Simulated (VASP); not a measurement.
# ZnF2 (P4_2/mnm) in VASP: notebook

The runs below take ZnF2 through relaxation of cell and atoms, single point, with PBE, r2SCAN.

Everything below comes from runs of VASP 6.6.1. Logs are shortened: lines on timing, memory, paths and dates and some standing lists are left out, and cuts for length are marked.

**1. The cell of the first run**

The structure is tetragonal, space group P4_2/mnm (No. 136). The conventional cell has a = 3.940 Å, b = 3.940 Å, c = 2.600 Å, α = 90.00°, β = 90.00°, γ = 90.00°. Within 2.3 Å of Zn (site symmetry mmm) lie 6 F at 1.69 to 1.70 Å. Within 2.3 Å of F (site symmetry m2m) lie 3 Zn at 1.69 to 1.70 Å and 1 F at 2.17 Å.

**2. Relaxation of cell and atoms, PBE**

The input, INCAR:

```
  PREC = Accurate
  ENCUT = 600
  EDIFF = 1E-7
  ISMEAR = -1
  SIGMA = 0.02
  LREAL = F
  LASPH = T
  NELM = 120
  ALGO = Normal
  ISIF = 3
  LWAVE = F
  LCHARG = F
  GGA = PE
  IBRION = 2
  NSW = 80
  EDIFFG = -0.005
  GGA_COMPAT = F
  NELMIN = 4
```

The input, KPOINTS:

```
Automatic mesh
0
Gamma
  6 6 8
```

The input, POSCAR:

```
ZnF2
1.0
    3.9398459300      0.0000000000      0.0000000000
    0.0000000000      3.9398459300      0.0000000000
    0.0000000000      0.0000000000      2.6002983138
Zn F
2 4
Direct
    0.0000000000      0.0000000000      0.0000000000
    0.5000000000      0.5000000000      0.5000000000
    0.3050000000      0.3050000000      0.0000000000
    0.1950000000      0.8050000000      0.5000000000
    0.8050000000      0.1950000000      0.5000000000
    0.6950000000      0.6950000000      0.0000000000
```

Potentials or basis: VASP PAW PBE potentials, release 64 (Zn, F).

Command:

```
$ cat potpaw_PBE.64/Zn/POTCAR potpaw_PBE.64/F/POTCAR > POTCAR
$ mpirun -np 1 vasp_std > vasp.out
```

OUTCAR:

```text
PREC = Accurate
   ENCUT = 600
   EDIFF = 1E-7
   ISMEAR = -1
   LREAL = F
   LASPH = T
   NELM = 120
   ISIF = 3
   GGA = PE
   IBRION = 2
   NSW = 80
   EDIFFG = -0.005
   NELMIN = 4

 ion  position               nearest neighbor table
   1  0.000  0.000  0.000-   4 1.69   5 1.69   4 1.69   5 1.69   3 1.70   6 1.70
   2  0.500  0.500  0.500-   3 1.69   6 1.69   3 1.69   6 1.69   5 1.70   4 1.70
   3  0.305  0.305  0.000-   2 1.69   2 1.69   1 1.70
   4  0.195  0.805  0.500-   1 1.69   1 1.69   2 1.70
   5  0.805  0.195  0.500-   1 1.69   1 1.69   2 1.70
   6  0.695  0.695  0.000-   2 1.69   2 1.69   1 1.70

  LATTYP: Found a simple tetragonal cell.
 ALAT       =     3.9398459300
 C/A-ratio  =     0.6600000000

  Lattice vectors:

 A1 = (   3.9398459300,   0.0000000000,   0.0000000000)
 A2 = (   0.0000000000,   3.9398459300,   0.0000000000)
 A3 = (   0.0000000000,   0.0000000000,   2.6002983138)

Analysis of symmetry for initial positions (statically):
=====================================================================
 Subroutine PRICEL returns:
 Original cell was already a primitive cell.

 Routine SETGRP: Setting up the symmetry group for a
 simple tetragonal supercell.

 Subroutine GETGRP returns: Found 16 space group operations
 (whereof  8 operations were pure point group operations)
 out of a pool of 16 trial point group operations.

The static configuration has the point symmetry D_2h.
 The point group associated with its full space group is D_4h.

Analysis of symmetry for dynamics (positions and initial velocities):
=====================================================================
 Subroutine PRICEL returns:
 Original cell was already a primitive cell.

 Routine SETGRP: Setting up the symmetry group for a
 simple tetragonal supercell.

 Subroutine GETGRP returns: Found 16 space group operations
 (whereof  8 operations were pure point group operations)
 out of a pool of 16 trial point group operations.

The dynamic configuration has the point symmetry D_2h.
 The point group associated with its full space group is D_4h.

 Subroutine INISYM returns: Found 16 space group operations
 (whereof  8 operations are pure point group operations),
 and found     1 'primitive' translations

----------------------------------------------------------------------------------------

[... 82 lines left out ...]
   k-points           NKPTS =     50   k-points in BZ     NKDIM =     50   number of bands    NBANDS=     31
   number of dos      NEDOS =    301   number of ions     NIONS =      6
   total plane-waves  NPLWV =  24576
   dimension x,y,z NGX =    32 NGY =   32 NGZ =   24
   dimension x,y,z NGXF=    64 NGYF=   64 NGZF=   48
   ions per type =               2   4
   NGX,Y,Z   is equivalent  to a cutoff of  13.50, 13.50, 15.34 a.u.
   NGXF,Y,Z  is equivalent  to a cutoff of  27.01, 27.01, 30.69 a.u.
 SYSTEM =  unknown system
   PREC   = accura    normal or accurate (medium, high low for compatibility)
   ISTART =      0    job   : 0-new  1-cont  2-samecut
   ICHARG =      2    charge: 1-file 2-atom 10-const
   ISPIN  =      1    spin polarized calculation?
   LNONCOLLINEAR =      F non collinear calculations
   LSORBIT =      F    spin-orbit coupling
   LASPH  =      T    aspherical Exc in radial PAW
   ENCUT  =  600.0 eV  44.10 Ry    6.64 a.u.   7.87  7.87  5.19*2*pi/ulx,y,z
   NELM   =    120;   NELMIN=  4; NELMDL= -5     # of ELM steps
   EDIFF  = 0.1E-06   stopping-criterion for ELM
   LREAL  =      F    real-space projection
   EDIFFG = -.5E-02   stopping-criterion for IOM
   NSW    =     80    number of steps for IOM
   IBRION =      2    ionic relax: 0-MD 1-quasi-New 2-CG
   NFREE  =      1    steps in history (QN), initial steepest desc. (CG)
   ISIF   =      3    stress and relaxation
   ISYM   =      2    0-nonsym 1-usesym 2-fastsym
   POTIM  = 0.5000    time-step for ionic-motion
   TEBEG  =    0.0;   TEEND  =   0.0 temperature during run
   PSTRESS=    0.0 pullay stress
   NELECT =      52.0000    total number of electrons
   NUPDOWN=      -1.0000    fix difference up-down
   EMIN   =  10.00;   EMAX   =-10.00  energy-range for DOS
   EFERMI =   0.00;   METHOD = LEGACY
   ISMEAR =    -1;   SIGMA  =   0.02  broadening in eV -4-tet -1-fermi 0-gaus
   EFERMI_NEDOS =   21; number of points for ismear=-14 and -15
   IALGO  =     38    algorithm
   IMIX   =      4    mixing-type and parameters
     AMIX     =   0.40;   BMIX     =  1.00
     AMIX_MAG =   1.60;   BMIX_MAG =  1.00
  volume/ion in A,a.u.               =       6.73        45.40
  Fermi-wavevector in a.u.,A,eV,Ry     =   1.781348  3.366259 43.174008  3.173200
  Thomas-Fermi vector in A             =   2.845957
   LORBIT       =      0    0 simple, 1 ext, 2 COOP (PROOUT), +10 PAW based schemes
   GGA     = PE    functional components
   LHFCALC =     F    Hartree Fock is set to
   AEXX    =    0.0000 exact exchange contribution
   IVDW    =     0    specifies the selected vdW correction
   LEPSILON=     F    determine dielectric tensor
   LRPA    =     F    only Hartree local field effects (RPA)
 conjugate gradient relaxation of ions
 non-spin polarized calculation
  energy-cutoff  :      600.00
  volume of cell :       40.36
 maximum number of plane-waves:      1368
 NGX is ok and might be reduce to    32

--------------------------------------- Ionic step        1  -------------------------------------------

 number of electron      52.0000057 magnetization

 Free energy of the ion-electron system (eV)
  ---------------------------------------------------
  ext. energy  EPLUGINS =         0.00000000
  ---------------------------------------------------
  free energy    TOTEN  =        -8.43341494 eV

  energy without entropy =       -8.43341494  energy(sigma->0) =       -8.43341494

 E-fermi :   7.3986     XC(G=0): -13.4698

 val. band max:        7.0025824261   @ k =   0.0000   0.0000   0.0000
 cond. band min:      11.8909291152   @ k =   0.0000   0.0000   0.0000
 fundamental gap:      4.8883466891
 Fermi energy:         7.3985526313
[... 1754 lines left out ...]
  FREE ENERGIE OF THE ION-ELECTRON SYSTEM (eV)
  ---------------------------------------------------
  free  energy   TOTEN  =       -22.3021792879 eV

  energy  without entropy=      -22.3021792879  energy(sigma->0) =      -22.30217929

[... ionic steps 4 to 11 ...]

--------------------------------------- Ionic step       12  -------------------------------------------

 number of electron      52.0000055 magnetization

------------------------ aborting loop because EDIFF is reached ----------------------------------------
[... 75 lines left out ...]
--------------------------------------- Ionic step       14  -------------------------------------------

 number of electron      52.0000052 magnetization

 Free energy of the ion-electron system (eV)
  ---------------------------------------------------
  ext. energy  EPLUGINS =         0.00000000
  ---------------------------------------------------
  free energy    TOTEN  =       -22.77839750 eV

  energy without entropy =      -22.77839750  energy(sigma->0) =      -22.77839750

 E-fermi :  -0.6206     XC(G=0): -10.2858

 val. band max:       -1.0971220898   @ k =   0.0000   0.0000   0.0000
 cond. band min:       2.3896508109   @ k =   0.0000   0.0000   0.0000
 fundamental gap:      3.4867729007
 Fermi energy:        -0.6205993744
[... 849 lines left out ...]
  FREE ENERGIE OF THE ION-ELECTRON SYSTEM (eV)
  ---------------------------------------------------
  free  energy   TOTEN  =       -22.7783974954 eV

  energy  without entropy=      -22.7783974954  energy(sigma->0) =      -22.77839750

 reached required accuracy - stopping structural energy minimisation
```

OSZICAR:

```text
N       E                     dE             d eps       ncg     rms          rms(c)
DAV:   1     0.657147133358E+03    0.65715E+03   -0.31967E+04  3339   0.301E+03
DAV:   2     0.484512743245E+02   -0.60870E+03   -0.58655E+03  3247   0.652E+02
[... 153 lines left out ...]
  13 F= -.22778396E+02 E0= -.22778396E+02  d E =-.309497E-02
       N       E                     dE             d eps       ncg     rms          rms(c)
DAV:   1    -0.227784033462E+02   -0.72310E-05   -0.11462E-03  3100   0.264E-01    0.230E-02
DAV:   2    -0.227784001739E+02    0.31723E-05   -0.31863E-05  3660   0.575E-02    0.133E-02
DAV:   3    -0.227783975942E+02    0.25797E-05   -0.13971E-06  4401   0.166E-02    0.334E-03
DAV:   4    -0.227783974783E+02    0.11590E-06   -0.44954E-07  2982   0.630E-03    0.624E-04
DAV:   5    -0.227783974954E+02   -0.17145E-07   -0.46952E-08  1557   0.407E-03
  14 F= -.22778397E+02 E0= -.22778397E+02  d E =-.309628E-02
```

CONTCAR:

```text
ZnF2
   1.00000000000000
     4.6991567187760905    0.0000000000000000    0.0000000000000000
     0.0000000000000000    4.6991567187760905    0.0000000000000000
     0.0000000000000000    0.0000000000000000    3.1363440200280137
  Zn              F
     2     4
Direct
     0.0000000000000000    0.0000000000000000    0.0000000000000000
     0.5000000000000000    0.5000000000000000    0.5000000000000000
     0.3026553656667114    0.3026553656667114    0.0000000000000000
     0.1973446343332887    0.8026553656667114    0.5000000000000000
     0.8026553656667114    0.1973446343332887    0.5000000000000000
     0.6973446343332886    0.6973446343332886    0.0000000000000000

  0.00000000E+00  0.00000000E+00  0.00000000E+00
  0.00000000E+00  0.00000000E+00  0.00000000E+00
  0.00000000E+00  0.00000000E+00  0.00000000E+00
  0.00000000E+00  0.00000000E+00  0.00000000E+00
  0.00000000E+00  0.00000000E+00  0.00000000E+00
  0.00000000E+00  0.00000000E+00  0.00000000E+00
```

Run time: 17 min. Hardware: 1 thread of Oxide Virtual Turin-like, shared host; peak memory 0.17 GiB.

What came out:

```
Free energy                           : -22.7784 eV
Relaxed volume                        : 11.54 Å³/atom
Relaxed cell                          : a = 4.699 Å, b = 4.699 Å, c = 3.136 Å, α = 90.00°, β = 90.00°, γ = 90.00°
Space group after relaxing (to 0.1 Å) : P4_2/mnm (No. 136)
Pressure after relaxing               : 0.0 GPa
Largest force after relaxing          : 0.005 eV/Å
Band gap on the k mesh                : 3.49 eV
```

Forces on the atoms (eV/Å):
```
Zn   0.000  0.000  0.000
Zn   0.000  0.000  0.000
F   -0.004 -0.004  0.000
F    0.004 -0.004  0.000
F   -0.004  0.004  0.000
F    0.004  0.004  0.000
```

Stress tensor (GPa, compression positive):
```
-0.05  0.00  0.00
 0.00 -0.05  0.00
 0.00  0.00  0.04
```

Final structure:
```
Zn F
1.0
     4.69916    0.00000    0.00000
     0.00000    4.69916    0.00000
     0.00000    0.00000    3.13634
Zn F
2 4
Direct
  0.00000 0.00000 0.00000
  0.50000 0.50000 0.50000
  0.30266 0.30266 0.00000
  0.19734 0.80266 0.50000
  0.80266 0.19734 0.50000
  0.69734 0.69734 0.00000
```

Levels at points of the mesh, in eV from the valence-band top:
| k point | band 23 | band 24 | band 25 | band 26 | band 27 | band 28 | band 29 | band 30 |
| --- | --- | --- | --- | --- | --- | --- | --- | --- |
| (0.00, 0.00, 0.00) | -1.23 | -0.38 | -0.38 | 0.00 | 3.49 | 9.37 | 9.65 | 9.65 |
| (0.50, 0.00, 0.00) | -0.66 | -0.66 | -0.47 | -0.47 | 6.11 | 6.11 | 10.57 | 10.57 |
| (0.50, 0.50, 0.00) | -1.29 | -1.29 | -0.40 | -0.40 | 7.04 | 7.04 | 9.20 | 9.20 |
| (0.00, 0.00, 0.50) | -1.30 | -1.30 | -1.28 | -1.28 | 8.26 | 8.26 | 11.93 | 11.93 |
| (0.50, 0.00, 0.50) | -1.36 | -1.36 | -0.08 | -0.08 | 8.78 | 8.78 | 10.35 | 10.35 |
| (0.50, 0.50, 0.50) | -1.28 | -1.28 | -0.80 | -0.80 | 8.08 | 8.08 | 11.52 | 12.30 |

Caveat: the volume moved by over 15 % at a fixed basis, so the end points are rough; the structure was generated, so it needn't be the stable form of ZnF2.

**3. Single point, r2SCAN**

This run uses another cell than the first one, of 11.53 Å³/atom.

The input, POSCAR:

```
ZnF2
1.0
    4.7033667425      0.0000000000      0.0000000000
    0.0000000000      4.7033667425      0.0000000000
    0.0000000000      0.0000000000      3.1267876133
Zn F
2 4
Direct
    0.0000000000      0.0000000000      0.0000000000
    0.5000000000      0.5000000000      0.5000000000
    0.3031909069      0.3031909069      0.0000000000
    0.1968090931      0.8031909069      0.5000000000
    0.8031909069      0.1968090931      0.5000000000
    0.6968090931      0.6968090931      0.0000000000
```

The input, INCAR.step1:

```
ALGO     = Normal         # electronic algorithm
EDIFF    = 1E-5           # SCF threshold, eV
ENCUT    = 660            # plane-wave cutoff, eV
GGA      = PE             # functional
GGA_COMPAT= F            
ISMEAR   = -1             # smearing method
LASPH    = T              # aspherical terms in the spheres
LCHARG   = F              # write CHGCAR
LREAL    = F              # projectors in reciprocal space
LWAVE    = T              # write WAVECAR
NBANDS   = 35             # bands
NELM     = 120            # most SCF steps
PREC     = Accurate       # precision mode
SIGMA    = 0.02           # smearing width, eV
```

The input, INCAR.step2:

```
ALGO     = Normal         # electronic algorithm
EDIFF    = 1E-6           # SCF threshold, eV
ENCUT    = 660            # plane-wave cutoff, eV
GGA_COMPAT= F            
ISIF     = 2              # what is computed and relaxed
ISMEAR   = -1             # smearing method
ISTART   = 1            
LASPH    = T              # aspherical terms in the spheres
LCHARG   = F              # write CHGCAR
LMIXTAU  = T            
LREAL    = F              # projectors in reciprocal space
LWAVE    = F              # write WAVECAR
METAGGA  = R2SCAN         # meta-GGA
NBANDS   = 35             # bands
NELM     = 120            # most SCF steps
PREC     = Accurate       # precision mode
SIGMA    = 0.02           # smearing width, eV
```

The input, KPOINTS:

```
k-points
0
Gamma
  6 6 8
```

Potentials or basis: VASP PAW PBE potentials, release 64 (Zn, F).

Command:

```
$ cat potpaw_PBE.64/Zn/POTCAR potpaw_PBE.64/F/POTCAR > POTCAR
$ cp INCAR.step1 INCAR
$ mpirun -np 1 vasp_std > vasp.out
$ cp INCAR.step2 INCAR
$ mpirun -np 1 vasp_std > vasp.out
```

Run time: 13 min. Hardware: 1 thread of Oxide Virtual Turin-like, shared host; peak memory 0.26 GiB.

It converged, with:

```
Free energy            : -45.6869 eV
Pressure               : 0.3 GPa
Largest force          : 0.015 eV/Å
Band gap on the k mesh : 4.22 eV
```

Forces on the atoms (eV/Å):
```
Zn   0.000  0.000  0.000
Zn   0.000  0.000  0.000
F   -0.010 -0.010  0.000
F    0.010 -0.010  0.000
F   -0.010  0.010  0.000
F    0.010  0.010  0.000
```

Stress tensor (GPa, compression positive):
```
0.25 0.00 0.00
0.00 0.25 0.00
0.00 0.00 0.49
```

Levels at points of the mesh, in eV from the valence-band top:
```csv
k point,band 23,band 24,band 25,band 26,band 27,band 28,band 29,band 30
"(0.00, 0.00, 0.00)",-1.35,-0.37,-0.37,0.00,4.22,10.26,10.43,10.43
"(0.50, 0.00, 0.00)",-0.67,-0.67,-0.46,-0.46,6.84,6.84,11.35,11.35
"(0.50, 0.50, 0.00)",-1.37,-1.37,-0.39,-0.39,7.84,7.84,9.88,9.88
"(0.00, 0.00, 0.50)",-1.29,-1.29,-1.25,-1.25,9.12,9.12,12.81,12.81
"(0.50, 0.00, 0.50)",-1.43,-1.43,-0.07,-0.07,9.69,9.69,11.16,11.16
"(0.50, 0.50, 0.50)",-1.25,-1.25,-0.81,-0.81,9.03,9.03,12.23,12.23
```

Caveat: the structure was generated, so it needn't be the stable form of ZnF2; the PAW data sets were made with another functional, which shifts forces and pressure a little. A k mesh can miss the band edges.
